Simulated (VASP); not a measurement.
# Ca (Pm-3m) in VASP: a series of runs

The runs below take Ca through single point, with PBE, HSE06.

Program: VASP 6.6.1. These are calculated values, not measurements. Logs are shortened: lines on timing, memory, paths and dates and some standing lists are left out, and cuts for length are marked.

## (1) The cell of the first run

Symmetry: Pm-3m, No. 221, cubic system. The conventional cell has a = 3.525 Å, b = 3.525 Å, c = 3.525 Å, α = 90.00°, β = 90.00°, γ = 90.00°. Within 4.6 Å of Ca (site symmetry m-3m) lie 6 Ca at 3.52 Å.

This isn't the form of Ca at room conditions, which is fcc.

## (2) Single point, PBE

Input file INCAR:

```
SYSTEM = Ca
PREC = Accurate ; ENCUT = 500
EDIFF = 1E-6 ; ISMEAR = -1
SIGMA = 0.1 ; LREAL = .False.
LASPH = .True. ; NELM = 120
ALGO = Normal ; ISIF = 2
LWAVE = .False. ; LCHARG = .True.
GGA = PE ; LELF = .True.
LVHAR = .True. ; NBANDS = 11
GGA_COMPAT = .False.
```

Input file KPOINTS:

```
regular mesh
0
Gamma
  5 5 5
  0 0 0
```

Input file POSCAR:

```
Ca
1.0
    3.5249838991      0.0000000000      0.0000000000
    0.0000000000      3.5249838991      0.0000000000
    0.0000000000      0.0000000000      3.5249838991
Ca
1
Direct
    0.0000000000      0.0000000000      0.0000000000
```

Potentials or basis: VASP PAW PBE potentials, release 64 (Ca_sv).

The run is started by

```console
$ cat potpaw_PBE.64/Ca_sv/POTCAR > POTCAR
$ mpirun -np 1 vasp_std > vasp.out
```

OUTCAR:

```text
SYSTEM = Ca
   PREC = Accurate
   ENCUT = 500
   EDIFF = 1E-6
   ISMEAR = -1
   LREAL = .False.
   LASPH = .True.
   NELM = 120
   ISIF = 2
   GGA = PE

 ion  position               nearest neighbor table
   1  0.000  0.000  0.000-

  LATTYP: Found a simple cubic cell.
 ALAT       =     3.5249838991

  Lattice vectors:

 A1 = (   3.5249838991,   0.0000000000,   0.0000000000)
 A2 = (   0.0000000000,   3.5249838991,   0.0000000000)
 A3 = (   0.0000000000,   0.0000000000,   3.5249838991)

Analysis of symmetry for initial positions (statically):
=====================================================================
 Subroutine PRICEL returns:
 Original cell was already a primitive cell.

 Routine SETGRP: Setting up the symmetry group for a
 simple cubic supercell.

 Subroutine GETGRP returns: Found 48 space group operations
 (whereof 48 operations were pure point group operations)
 out of a pool of 48 trial point group operations.

The static configuration has the point symmetry O_h .

Analysis of symmetry for dynamics (positions and initial velocities):
=====================================================================
 Subroutine PRICEL returns:
 Original cell was already a primitive cell.

 Routine SETGRP: Setting up the symmetry group for a
 simple cubic supercell.

 Subroutine GETGRP returns: Found 48 space group operations
 (whereof 48 operations were pure point group operations)
 out of a pool of 48 trial point group operations.

The dynamic configuration has the point symmetry O_h .

 Subroutine INISYM returns: Found 48 space group operations
 (whereof 48 operations are pure point group operations),
 and found     1 'primitive' translations

----------------------------------------------------------------------------------------

                                     Primitive cell

  volume of cell :      43.7997

  direct lattice vectors                    reciprocal lattice vectors
     3.524983899  0.000000000  0.000000000     0.283689239  0.000000000  0.000000000
     0.000000000  3.524983899  0.000000000     0.000000000  0.283689239  0.000000000
     0.000000000  0.000000000  3.524983899     0.000000000  0.000000000  0.283689239

  length of vectors
     3.524983899  3.524983899  3.524983899     0.283689239  0.283689239  0.283689239

  position of ions in fractional coordinates (direct lattice)
     0.000000000  0.000000000  0.000000000

  ion indices of the primitive-cell ions
   primitive index   ion index
                 1           1

----------------------------------------------------------------------------------------

 KPOINTS: regular mesh

Automatic generation of k-mesh.
 Grid dimensions read from file:
 generate k-points for:    5    5    5

 Generating k-lattice:

  Cartesian coordinates                     Fractional coordinates (reciprocal lattice)
     0.056737848  0.000000000  0.000000000     0.200000000  0.000000000  0.000000000
     0.000000000  0.056737848  0.000000000     0.000000000  0.200000000  0.000000000
     0.000000000  0.000000000  0.056737848     0.000000000  0.000000000  0.200000000

  Length of vectors
     0.056737848  0.056737848  0.056737848

  Shift w.r.t. Gamma in fractional coordinates (k-lattice)
     0.000000000  0.000000000  0.000000000

 Subroutine IBZKPT returns following result:
 ===========================================

 Found     10 irreducible k-points:

 Following reciprocal coordinates:
            Coordinates               Weight
  0.000000  0.000000  0.000000      1.000000
  0.200000  0.000000  0.000000      6.000000
  0.400000  0.000000  0.000000      6.000000
  0.200000  0.200000  0.000000     12.000000
  0.400000  0.200000  0.000000     24.000000
  0.400000  0.400000  0.000000     12.000000
  0.200000  0.200000  0.200000      8.000000
  0.400000  0.200000  0.200000     24.000000
  0.400000  0.400000  0.200000     24.000000
  0.400000  0.400000  0.400000      8.000000
   k-points           NKPTS =     10   k-points in BZ     NKDIM =     10   number of bands    NBANDS=     11
   number of dos      NEDOS =    301   number of ions     NIONS =      1
   total plane-waves  NPLWV =  21952
   dimension x,y,z NGX =    28 NGY =   28 NGZ =   28
   dimension x,y,z NGXF=    56 NGYF=   56 NGZF=   56
   ions per type =               1
   NGX,Y,Z   is equivalent  to a cutoff of  13.21, 13.21, 13.21 a.u.
   NGXF,Y,Z  is equivalent  to a cutoff of  26.41, 26.41, 26.41 a.u.
 SYSTEM =  Ca
   PREC   = accura    normal or accurate (medium, high low for compatibility)
   ISTART =      0    job   : 0-new  1-cont  2-samecut
   ICHARG =      2    charge: 1-file 2-atom 10-const
   ISPIN  =      1    spin polarized calculation?
   LNONCOLLINEAR =      F non collinear calculations
   LSORBIT =      F    spin-orbit coupling
   LASPH  =      T    aspherical Exc in radial PAW
   ENCUT  =  500.0 eV  36.75 Ry    6.06 a.u.   6.43  6.43  6.43*2*pi/ulx,y,z
   NELM   =    120;   NELMIN=  2; NELMDL= -5     # of ELM steps
   EDIFF  = 0.1E-05   stopping-criterion for ELM
   LREAL  =      F    real-space projection
   EDIFFG = 0.1E-04   stopping-criterion for IOM
   NSW    =      0    number of steps for IOM
   IBRION =     -1    ionic relax: 0-MD 1-quasi-New 2-CG
   NFREE  =      0    steps in history (QN), initial steepest desc. (CG)
   ISIF   =      2    stress and relaxation
   ISYM   =      2    0-nonsym 1-usesym 2-fastsym
   POTIM  = 0.5000    time-step for ionic-motion
   TEBEG  =    0.0;   TEEND  =   0.0 temperature during run
   PSTRESS=    0.0 pullay stress
   NELECT =      10.0000    total number of electrons
   NUPDOWN=      -1.0000    fix difference up-down
   EMIN   =  10.00;   EMAX   =-10.00  energy-range for DOS
   EFERMI =   0.00;   METHOD = LEGACY
   ISMEAR =    -1;   SIGMA  =   0.10  broadening in eV -4-tet -1-fermi 0-gaus
   EFERMI_NEDOS =   21; number of points for ismear=-14 and -15
   IALGO  =     38    algorithm
   IMIX   =      4    mixing-type and parameters
     AMIX     =   0.40;   BMIX     =  1.00
     AMIX_MAG =   1.60;   BMIX_MAG =  1.00
  volume/ion in A,a.u.               =      43.80       295.58
  Fermi-wavevector in a.u.,A,eV,Ry     =   1.000578  1.890819 13.621564  1.001157
  Thomas-Fermi vector in A             =   2.132944
   LORBIT       =      0    0 simple, 1 ext, 2 COOP (PROOUT), +10 PAW based schemes
   GGA     = PE    functional components
   LHFCALC =     F    Hartree Fock is set to
   AEXX    =    0.0000 exact exchange contribution
   IVDW    =     0    specifies the selected vdW correction
   LEPSILON=     F    determine dielectric tensor
   LRPA    =     F    only Hartree local field effects (RPA)
 non-spin polarized calculation
  energy-cutoff  :      500.00
  volume of cell :       43.80
 maximum number of plane-waves:      1141
 NGX is ok and might be reduce to    28

 number of electron      10.0000000 magnetization

 number of electron       9.9999997 magnetization

 Free energy of the ion-electron system (eV)
  ---------------------------------------------------
  ext. energy  EPLUGINS =         0.00000000
  ---------------------------------------------------
  free energy    TOTEN  =        -1.55304886 eV

  energy without entropy =       -1.51750797  energy(sigma->0) =       -1.53527841

 E-fermi :   1.8752     XC(G=0):  -7.5942

 val. band max:        1.8444686247   @ k =   0.4000   0.0000   0.0000
 cond. band min:       2.0417176613   @ k =   0.4000   0.2000   0.0000
 fundamental gap:      0.1972490366
 Fermi energy:         1.8752356750

 k-point     1 :       0.0000    0.0000    0.0000
  band No.  band energies     occupation
      1     -40.4811      2.00000
      2     -21.3754      2.00000
      3     -21.3754      2.00000
      4     -21.3754      2.00000
      5      -2.0936      2.00000
      6       2.5728      0.00187
      7       2.5728      0.00187
      8       5.7841      0.00000
      9       5.7841      0.00000
     10       5.7841      0.00000
     11      10.2283      0.00000

 k-point     2 :       0.2000    0.0000    0.0000
  band No.  band energies     occupation
      1     -40.4751      2.00000
      2     -21.4462      2.00000
      3     -21.3694      2.00000
      4     -21.3694      2.00000
      5      -1.5481      2.00000
      6       2.6506      0.00086
      7       2.7305      0.00039
      8       5.2826      0.00000
      9       5.2826      0.00000
     10       5.8213      0.00000
     11       8.0631      0.00000

 k-point     3 :       0.4000    0.0000    0.0000
  band No.  band energies     occupation
      1     -40.4654      2.00000
      2     -21.5588      2.00000
      3     -21.3597      2.00000
      4     -21.3597      2.00000
      5      -0.1132      2.00000
      6       1.8445      1.15263
      7       3.0139      0.00002
      8       4.6700      0.00000
      9       4.6700      0.00000
     10       5.8826      0.00000
     11       6.9215      0.00000

 k-point     4 :       0.2000    0.2000    0.0000
  band No.  band energies     occupation
      1     -40.4692      2.00000
      2     -21.4415      2.00000
      3     -21.4369      2.00000
      4     -21.3635      2.00000
      5      -1.0224      2.00000
      6       2.7880      0.00022
      7       2.9320      0.00005
      8       4.6388      0.00000
      9       5.2649      0.00000
     10       5.4477      0.00000
     11       8.5872      0.00000

 k-point     5 :       0.4000    0.2000    0.0000
  band No.  band energies     occupation
      1     -40.4596      2.00000
      2     -21.5502      2.00000
      3     -21.4278      2.00000
      4     -21.3540      2.00000
      5       0.3520      2.00000
      6       2.0417      0.31823
      7       3.2730      0.00000
      8       4.3287      0.00000
      9       4.7612      0.00000
     10       5.4748      0.00000
     11       7.0434      0.00000

 k-point     6 :       0.4000    0.4000    0.0000
  band No.  band energies     occupation
      1     -40.4501      2.00000
      2     -21.5370      2.00000
      3     -21.5353      2.00000
      4     -21.3446      2.00000
      5       1.2091      1.99744
      6       2.3292      0.02112
      7       3.8059      0.00000
      8       4.0510      0.00000
      9       4.8977      0.00000
     10       4.9499      0.00000
     11       6.7958      0.00000

 k-point     7 :       0.2000    0.2000    0.2000
  band No.  band energies     occupation
      1     -40.4633      2.00000
      2     -21.4367      2.00000
      3     -21.4301      2.00000
      4     -21.4301      2.00000
      5      -0.5218      2.00000
      6       3.0778      0.00001
      7       3.0778      0.00001
      8       4.6245      0.00000
      9       4.8194      0.00000
     10       4.8194      0.00000
     11       9.4221      0.00000

 k-point     8 :       0.4000    0.2000    0.2000
  band No.  band energies     occupation
      1     -40.4538      2.00000
      2     -21.5418      2.00000
      3     -21.4232      2.00000
      4     -21.4192      2.00000
      5       0.7614      1.99997
      6       2.3701      0.01409
      7       3.4384      0.00000
      8       3.9766      0.00000
      9       4.9266      0.00000
     10       5.0235      0.00000
     11       7.3342      0.00000

 k-point     9 :       0.4000    0.4000    0.2000
  band No.  band energies     occupation
      1     -40.4444      2.00000
      2     -21.5289      2.00000
      3     -21.5273      2.00000
      4     -21.4103      2.00000
      5       1.5014      1.95351
      6       2.8031      0.00019
      7       3.2618      0.00000
      8       3.8656      0.00000
      9       5.2183      0.00000
     10       5.2482      0.00000
     11       7.2890      0.00000

 k-point    10 :       0.4000    0.4000    0.4000
  band No.  band energies     occupation
      1     -40.4352      2.00000
      2     -21.5165      2.00000
      3     -21.5142      2.00000
      4     -21.5142      2.00000
      5       2.0714      0.24648
      6       2.6730      0.00069
      7       2.6730      0.00069
      8       5.4393      0.00000
      9       5.4393      0.00000
     10       5.7501      0.00000
     11       8.0815      0.00000

------------------------ aborting loop because EDIFF is reached ----------------------------------------

  FORCE on cell =-STRESS in cart. coord.  units (eV):
  Direction    XX          YY          ZZ          XY          YZ          ZX
  --------------------------------------------------------------------------------------
  -------------------------------------------------------------------------------------
  Total       -0.0444987     -0.0444987     -0.0444987      0.0000000      0.0000000      0.0000000
  in kB       -1.6277464     -1.6277464     -1.6277464      0.0000000      0.0000000      0.0000000
  external PRESSURE =      -1.6277464 kB  Pullay stress =       0.0000000 kB

 VOLUME and BASIS-vectors are now :
 -----------------------------------------------------------------------------
  energy-cutoff  :      500.00
  volume of cell :       43.80
      direct lattice vectors                 reciprocal lattice vectors
     3.524983899  0.000000000  0.000000000     0.283689239  0.000000000  0.000000000
     0.000000000  3.524983899  0.000000000     0.000000000  0.283689239  0.000000000
     0.000000000  0.000000000  3.524983899     0.000000000  0.000000000  0.283689239

 POSITION                                       TOTAL-FORCE (eV/Angst)
 -----------------------------------------------------------------------------------
      0.00000      0.00000      0.00000         0.000000      0.000000      0.000000
 -----------------------------------------------------------------------------------
    total drift:                               -0.000000     -0.000000     -0.000000

  FREE ENERGIE OF THE ION-ELECTRON SYSTEM (eV)
  ---------------------------------------------------
  free  energy   TOTEN  =        -1.5530488594 eV

  energy  without entropy=       -1.5175079703  energy(sigma->0) =       -1.53527841
```

It took 4.4 s on 1 thread of Intel Xeon 8481C, shared host; peak memory 0.15 GiB.

Results:

```
Free energy            : -1.5530 eV
Pressure               : -0.2 GPa
Band gap on the k mesh : zero (bands 5 and 6 overlap by 0.23 eV)
```

Levels at points of the mesh, in eV from the Fermi level:
| k point | band 2 | band 3 | band 4 | band 5 | band 6 | band 7 | band 8 | band 9 |
| --- | --- | --- | --- | --- | --- | --- | --- | --- |
| (0.00, 0.00, 0.00) | -23.25 | -23.25 | -23.25 | -3.97 | 0.70 | 0.70 | 3.91 | 3.91 |

## (3) Single point, HSE06

POSCAR is that of step 2.

Input file INCAR.step1:

```
SYSTEM = Ca
PREC = Accurate ; ENCUT = 400
EDIFF = 1E-5 ; ISMEAR = -1
SIGMA = 0.1 ; LREAL = .False.
LASPH = .True. ; NELM = 120
ALGO = Normal ; ISIF = 2
LWAVE = .True. ; GGA = PE
NBANDS = 11 ; GGA_COMPAT = .False.
```

Input file INCAR.step2:

```
SYSTEM = Ca
PREC = Accurate ; ENCUT = 400
EDIFF = 1E-6 ; ISMEAR = -1
SIGMA = 0.1 ; LREAL = .False.
LASPH = .True. ; NELM = 120
ALGO = Normal ; ISIF = 2
LWAVE = .False. ; LCHARG = .True.
GGA = PE ; LHFCALC = .True.
HFSCREEN = 0.2079 ; PRECFOCK = Normal
LELF = .True. ; LVHAR = .True.
ISTART = 1 ; NBANDS = 11
GGA_COMPAT = .False.
```

Input file KPOINTS:

```
Automatic mesh
0
Gamma
  5 5 5
  0 0 0
```

Potentials or basis: VASP PAW PBE potentials, release 64 (Ca_sv).

The run is started by

```console
$ cat potpaw_PBE.64/Ca_sv/POTCAR > POTCAR
$ cp INCAR.step1 INCAR
$ mpirun -np 1 vasp_std > vasp.out
$ cp INCAR.step2 INCAR
$ mpirun -np 1 vasp_std > vasp.out
```

Wall time 4 min (1 thread of Intel Xeon 8481C, shared host); peak memory 0.24 GiB.

The run converged. Its results:

* Free energy: -1.4132 eV
* Pressure: 0.3 GPa
* Band gap on the k mesh: zero (bands 5 and 6 overlap by 0.45 eV)

Levels at points of the mesh, in eV from the Fermi level:
| k point | band 1 | band 2 | band 3 | band 4 | band 5 | band 6 | band 7 | band 8 | band 9 | band 10 |
| --- | --- | --- | --- | --- | --- | --- | --- | --- | --- | --- |
| (0.00, 0.00, 0.00) | -46.21 | -25.61 | -25.61 | -25.61 | -4.90 | 1.28 | 1.28 | 4.91 | 4.91 | 4.91 |

Caveat: the PAW data sets were made with another functional, which shifts forces and pressure a little.

The gap in the log of VASP goes by the Fermi energy; the results here count the filled bands.